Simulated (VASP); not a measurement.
# BiO5 (I4/m) in VASP: single point with PBE

Aim: the single point of BiO5 with PBE.

Everything below comes from runs of VASP 6.6.1. Logs are shortened: lines on timing, memory, paths and dates and some standing lists are left out, and cuts for length are marked.

### 1 The cell of the first run

Symmetry: I4/m, No. 87, tetragonal system. Conventional cell: a = 5.751 Å, b = 5.751 Å, c = 4.818 Å, α = 90.00°, β = 90.00°, γ = 90.00°. Bi (site symmetry 4/m) has 6 O at 2.41 to 2.46 Å within 3.2 Å. Within 1.7 Å of O (site symmetry m) lie 1 O at 1.30 Å. Within 3.2 Å of O (site symmetry 4/m) lie 2 Bi at 2.41 Å and 4 O at 2.46 Å.

### 2 Single point, PBE

Input file INCAR:

```
SYSTEM = BiO5
PREC = Accurate
ENCUT = 1340
EDIFF = 1E-6
ISMEAR = 0
SIGMA = 0.2
LREAL = .FALSE.
LASPH = .TRUE.
NELM = 120
ALGO = Normal
ISIF = 2
LWAVE = .FALSE.
LCHARG = .FALSE.
GGA = PE
NBANDS = 32
GGA_COMPAT = .FALSE.
```

Input file KPOINTS:

```
Automatic mesh
0
G
  5 5 5
  0 0 0
```

Input file POSCAR:

```
BiO5
1.0
   -2.8754095932      2.8754095932      2.4091233574
    2.8754095932     -2.8754095932      2.4091233574
    2.8754095932      2.8754095932     -2.4091233574
Bi O
1 5
Direct
    0.0000000000      0.0000000000      0.0000000000
    0.9196013922      0.4204378607      0.3400392528
    0.5795621393      0.9196013922      0.4991635315
    0.0803986078      0.5795621393      0.6599607472
    0.4204378607      0.0803986078      0.5008364685
    0.5000000000      0.5000000000      0.0000000000
```

Potentials or basis: VASP PAW PBE potentials, release 64 (Bi_d, O_h).

The run is started by

```bash
$ cat potpaw_PBE.64/Bi_d/POTCAR potpaw_PBE.64/O_h/POTCAR > POTCAR
$ mpirun -np 1 vasp_std > vasp.out
```

OUTCAR:

```text
SYSTEM = BiO5
   PREC = Accurate
   ENCUT = 1340
   EDIFF = 1E-6
   ISMEAR = 0
   LREAL = .FALSE.
   LASPH = .TRUE.
   NELM = 120
   ISIF = 2
   GGA = PE

 ion  position               nearest neighbor table
   1  0.000  0.000  0.000-   6 2.41   6 2.41   2 2.46   4 2.46   3 2.46   5 2.46
   2  0.920  0.420  0.340-   4 1.30   1 2.46
   3  0.580  0.920  0.499-   5 1.30   1 2.46
   4  0.080  0.580  0.660-   2 1.30   1 2.46
   5  0.420  0.080  0.501-   3 1.30   1 2.46
   6  0.500  0.500  0.000-   1 2.41   1 2.41

  LATTYP: Found a body centered tetragonal cell.
 ALAT       =     5.7508191864
 C/A-ratio  =     0.8378365862

  Lattice vectors:

 A1 = (  -2.8754095932,   2.8754095932,   2.4091233574)
 A2 = (   2.8754095932,  -2.8754095932,   2.4091233574)
 A3 = (   2.8754095932,   2.8754095932,  -2.4091233574)

Analysis of symmetry for initial positions (statically):
=====================================================================
 Subroutine PRICEL returns:
 Original cell was already a primitive cell.

 Routine SETGRP: Setting up the symmetry group for a
 body centered tetragonal supercell.

 Subroutine GETGRP returns: Found  8 space group operations
 (whereof  8 operations were pure point group operations)
 out of a pool of 16 trial point group operations.

The static configuration has the point symmetry C_4h.

Analysis of symmetry for dynamics (positions and initial velocities):
=====================================================================
 Subroutine PRICEL returns:
 Original cell was already a primitive cell.

 Routine SETGRP: Setting up the symmetry group for a
 body centered tetragonal supercell.

 Subroutine GETGRP returns: Found  8 space group operations
 (whereof  8 operations were pure point group operations)
 out of a pool of 16 trial point group operations.

The dynamic configuration has the point symmetry C_4h.

 Subroutine INISYM returns: Found  8 space group operations
 (whereof  8 operations are pure point group operations),
 and found     1 'primitive' translations

----------------------------------------------------------------------------------------

                                     Primitive cell

  volume of cell :      79.6743

  direct lattice vectors                    reciprocal lattice vectors
    -2.875409593  2.875409593  2.409123357     0.000000000  0.173888270  0.207544374
     2.875409593 -2.875409593  2.409123357     0.173888270  0.000000000  0.207544374
     2.875409593  2.875409593 -2.409123357     0.173888270  0.173888270  0.000000000

  length of vectors
     4.726503571  4.726503571  4.726503571     0.270761515  0.270761515  0.245915150

  position of ions in fractional coordinates (direct lattice)
     0.000000000  0.000000000  0.000000000
     0.919601392  0.420437861  0.340039253
     0.579562139  0.919601392  0.499163532
     0.080398608  0.579562139  0.659960747
     0.420437861  0.080398608  0.500836468
     0.500000000  0.500000000  0.000000000

  ion indices of the primitive-cell ions
   primitive index   ion index
                 1           1
                 2           2
                 3           3
                 4           4
                 5           5
                 6           6

----------------------------------------------------------------------------------------

 KPOINTS: Automatic mesh

Automatic generation of k-mesh.
 Grid dimensions read from file:
 generate k-points for:    5    5    5

 Generating k-lattice:

  Cartesian coordinates                     Fractional coordinates (reciprocal lattice)
     0.000000000  0.034777654  0.041508875     0.200000000  0.000000000 -0.000000000
     0.034777654  0.000000000  0.041508875     0.000000000  0.200000000 -0.000000000
     0.034777654  0.034777654  0.000000000     0.000000000  0.000000000  0.200000000

  Length of vectors
     0.054152303  0.054152303  0.049183030

  Shift w.r.t. Gamma in fractional coordinates (k-lattice)
     0.000000000  0.000000000  0.000000000

 Subroutine IBZKPT returns following result:
 ===========================================

 Found     21 irreducible k-points:

 Following reciprocal coordinates:
            Coordinates               Weight
  0.000000  0.000000  0.000000      1.000000
  0.200000  0.000000 -0.000000      8.000000
  0.400000  0.000000 -0.000000      8.000000
  0.200000  0.200000 -0.000000      8.000000
  0.400000  0.200000 -0.000000      8.000000
 -0.200000 -0.400000  0.000000      8.000000
[... 13 lines left out ...]
 -0.400000  0.400000  0.400000      4.000000
 -0.400000 -0.400000  0.400000      2.000000
   k-points           NKPTS =     21   k-points in BZ     NKDIM =     21   number of bands    NBANDS=     32
   number of dos      NEDOS =    301   number of ions     NIONS =      6
   total plane-waves  NPLWV = 175616
   dimension x,y,z NGX =    56 NGY =   56 NGZ =   56
   dimension x,y,z NGXF=   112 NGYF=  112 NGZF=  112
   ions per type =               1   5
   NGX,Y,Z   is equivalent  to a cutoff of  19.70, 19.70, 19.70 a.u.
   NGXF,Y,Z  is equivalent  to a cutoff of  39.39, 39.39, 39.39 a.u.
 SYSTEM =  BiO5
   PREC   = accura    normal or accurate (medium, high low for compatibility)
   ISTART =      0    job   : 0-new  1-cont  2-samecut
   ICHARG =      2    charge: 1-file 2-atom 10-const
   ISPIN  =      1    spin polarized calculation?
   LNONCOLLINEAR =      F non collinear calculations
   LSORBIT =      F    spin-orbit coupling
   LASPH  =      T    aspherical Exc in radial PAW
   ENCUT  = 1340.0 eV  98.49 Ry    9.92 a.u.  14.11 14.11 14.11*2*pi/ulx,y,z
   NELM   =    120;   NELMIN=  2; NELMDL= -5     # of ELM steps
   EDIFF  = 0.1E-05   stopping-criterion for ELM
   LREAL  =      F    real-space projection
   EDIFFG = 0.1E-04   stopping-criterion for IOM
   NSW    =      0    number of steps for IOM
   IBRION =     -1    ionic relax: 0-MD 1-quasi-New 2-CG
   NFREE  =      0    steps in history (QN), initial steepest desc. (CG)
   ISIF   =      2    stress and relaxation
   ISYM   =      2    0-nonsym 1-usesym 2-fastsym
   POTIM  = 0.5000    time-step for ionic-motion
   TEBEG  =    0.0;   TEEND  =   0.0 temperature during run
   PSTRESS=    0.0 pullay stress
   NELECT =      45.0000    total number of electrons
   NUPDOWN=      -1.0000    fix difference up-down
   EMIN   =  10.00;   EMAX   =-10.00  energy-range for DOS
   EFERMI =   0.00;   METHOD = LEGACY
   ISMEAR =     0;   SIGMA  =   0.20  broadening in eV -4-tet -1-fermi 0-gaus
   EFERMI_NEDOS =   21; number of points for ismear=-14 and -15
   IALGO  =     38    algorithm
   IMIX   =      4    mixing-type and parameters
     AMIX     =   0.40;   BMIX     =  1.00
     AMIX_MAG =   1.60;   BMIX_MAG =  1.00
  volume/ion in A,a.u.               =      13.28        89.61
  Fermi-wavevector in a.u.,A,eV,Ry     =   1.353234  2.557241 24.915557  1.831242
  Thomas-Fermi vector in A             =   2.480506
   LORBIT       =      0    0 simple, 1 ext, 2 COOP (PROOUT), +10 PAW based schemes
   GGA     = PE    functional components
   LHFCALC =     F    Hartree Fock is set to
   AEXX    =    0.0000 exact exchange contribution
   IVDW    =     0    specifies the selected vdW correction
   LEPSILON=     F    determine dielectric tensor
   LRPA    =     F    only Hartree local field effects (RPA)
 non-spin polarized calculation
 Gauss-broadening in eV      SIGMA  =   0.20
  energy-cutoff  :     1340.00
  volume of cell :       79.67
 maximum number of plane-waves:      8913
   NGX = 29   NGY = 29   NGZ = 29

 number of electron      44.9999999 magnetization

 Free energy of the ion-electron system (eV)
  ---------------------------------------------------
  ext. energy  EPLUGINS =         0.00000000
  ---------------------------------------------------
  free energy    TOTEN  =       -28.04408340 eV

  energy without entropy =      -27.86816059  energy(sigma->0) =      -27.95612200

 E-fermi :   4.0347     XC(G=0): -10.0737

 val. band max:        4.0293161191   @ k =   0.2000   0.2000  -0.0000
 cond. band min:       4.0499625908   @ k =   0.4000   0.0000  -0.0000
 fundamental gap:      0.0206464718
 Fermi energy:         4.0346988329

 k-point     1 :       0.0000    0.0000    0.0000
  band No.  band energies     occupation
      1     -20.6326      2.00000
      2     -19.9464      2.00000
      3     -19.1145      2.00000
      4     -18.9691      2.00000
      5     -18.9691      2.00000
      6     -18.9612      2.00000
[... 24 lines left out ...]
     31      13.6860      0.00000
     32      14.2921      0.00000

 k-point     2 :       0.2000    0.0000   -0.0000
  band No.  band energies     occupation
      1     -20.5538      2.00000
      2     -19.9927      2.00000
      3     -19.1138      2.00000
      4     -18.9764      2.00000
      5     -18.9691      2.00000
      6     -18.9680      2.00000
[... 24 lines left out ...]
     31      14.3425      0.00000
     32      14.7200      0.00000

 k-point     3 :       0.4000    0.0000   -0.0000
  band No.  band energies     occupation
      1     -20.3618      2.00000
      2     -20.1296      2.00000
      3     -19.1137      2.00000
      4     -19.0540      2.00000
      5     -18.9690      2.00000
      6     -18.9681      2.00000
[... 24 lines left out ...]
     31      14.9684      0.00000
     32      15.8049      0.00000

 k-point     4 :       0.2000    0.2000   -0.0000
  band No.  band energies     occupation
      1     -20.3625      2.00000
      2     -20.1541      2.00000
      3     -19.1131      2.00000
      4     -19.0124      2.00000
      5     -18.9687      2.00000
      6     -18.9679      2.00000
[... 549 lines left out ...]
     31      15.2376      0.00000
     32      15.3879      0.00000

 k-point    20 :      -0.4000    0.4000    0.4000
  band No.  band energies     occupation
      1     -20.6191      2.00000
      2     -19.8843      2.00000
      3     -19.1101      2.00000
      4     -19.0095      2.00000
      5     -18.9655      2.00000
      6     -18.9654      2.00000
[... 24 lines left out ...]
     31      15.6813      0.00000
     32      16.6057      0.00000

 k-point    21 :      -0.4000   -0.4000    0.4000
  band No.  band energies     occupation
      1     -20.5685      2.00000
      2     -19.9735      2.00000
      3     -19.1096      2.00000
      4     -18.9759      2.00000
      5     -18.9661      2.00000
      6     -18.9661      2.00000
[... 24 lines left out ...]
     31      16.6181      0.00000
     32      16.6186      0.00000

------------------------ aborting loop because EDIFF is reached ----------------------------------------

  FORCE on cell =-STRESS in cart. coord.  units (eV):
  Direction    XX          YY          ZZ          XY          YZ          ZX
  --------------------------------------------------------------------------------------
  -------------------------------------------------------------------------------------
  Total       -0.1537478     -0.1537478      0.2056051     -0.0000029      0.0000000      0.0000000
  in kB       -3.0917252     -3.0917252      4.1345280     -0.0000589      0.0000000      0.0000000
  external PRESSURE =      -0.6829742 kB  Pullay stress =       0.0000000 kB

 VOLUME and BASIS-vectors are now :
 -----------------------------------------------------------------------------
  energy-cutoff  :     1340.00
  volume of cell :       79.67
      direct lattice vectors                 reciprocal lattice vectors
    -2.875409593  2.875409593  2.409123357     0.000000000  0.173888270  0.207544374
     2.875409593 -2.875409593  2.409123357     0.173888270  0.000000000  0.207544374
     2.875409593  2.875409593 -2.409123357     0.173888270  0.173888270  0.000000000

 POSITION                                       TOTAL-FORCE (eV/Angst)
 -----------------------------------------------------------------------------------
      0.00000      0.00000      0.00000         0.000000     -0.000000     -0.000000
     -0.45755      2.41305      2.40912        -0.022143     -0.019442     -0.000000
      2.41305      0.45755      2.40912        -0.019442      0.022143      0.000000
      3.33296      0.46236     -0.00000         0.022143      0.019442      0.000000
      0.46236      2.41786     -0.00000         0.019442     -0.022143     -0.000000
      0.00000      0.00000      2.40912         0.000000     -0.000000     -0.000000
 -----------------------------------------------------------------------------------
    total drift:                               -0.000000     -0.000000      0.000000

  FREE ENERGIE OF THE ION-ELECTRON SYSTEM (eV)
  ---------------------------------------------------
  free  energy   TOTEN  =       -28.0440834008 eV

  energy  without entropy=      -27.8681605947  energy(sigma->0) =      -27.95612200
```

It took 11 min on 1 thread of AMD EPYC, shared host; peak memory 0.47 GiB.

What came out:

```yaml
Free_energy: -28.0441 eV
Pressure: -0.1 GPa
Largest_force: 0.029 eV/Å
Band_gap_on_the_k_mesh: zero (an odd number of electrons rules out a gap without spin polarisation)
```

Forces in eV/Å, atoms in the order of the input:
```
Bi   0.000  0.000  0.000
O   -0.022 -0.019  0.000
O   -0.019  0.022  0.000
O    0.022  0.019  0.000
O    0.019 -0.022  0.000
O    0.000  0.000  0.000
```

Stress tensor (GPa, compression positive):
```
-0.31  0.00  0.00
 0.00 -0.31  0.00
 0.00  0.00  0.41
```

Caveat: spin-orbit coupling is left out, which moves the levels of the heavy elements; an odd number of electrons without spin polarisation forces a metal; a magnetic or distorted state may lie lower.

The gap in the log of VASP goes by the Fermi energy; the results here count the filled bands.